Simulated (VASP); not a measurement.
**Fe: single point with PBEsol**

Crystal: Fe.

```
Fe
1.0
     0.00000    1.94174    1.96511
     1.49844    0.00000    1.96511
     1.49844    1.94174    0.00000
Fe
1
Direct
  0.00000 0.00000 0.00000
```

| Quantity | Value |
| --- | --- |
| Program | VASP 6.6.1 |
| Task | single point |
| Functional | PBEsol |
| Potentials or basis | VASP PAW PBE potentials, release 64 (Fe) |
| Cutoff | 520 eV |
| k mesh | 11 × 11 × 11 |
| Occupations | fermi-dirac, width 0.05 eV |
| Spin | collinear spin, ferromagnetic start |
| Starting moments | [3.0] μB |
| Fixed moment | 3 μB |

- Pressure: 12.3 GPa
- Net moment: 3.00 μB per cell
- Site moments: Fe +2.94 μB
- Valence electrons inside the program's atomic spheres: Fe 7.26

Stress tensor (GPa, compression positive):
```
11.03  0.00  0.00
 0.00 14.10  0.00
 0.00  0.00 11.92
```

Wall time 35 s on 1 thread of Intel(R) Xeon(R) Platinum 8559C (Emerald Rapids), on a shared host, peak memory 0.17 GiB.

Caveat: the cell stands under pressure; the PAW data sets were made with another functional, which shifts forces and pressure a little; the total moment is fixed, so each spin has its own Fermi level and the state may be an excited one.
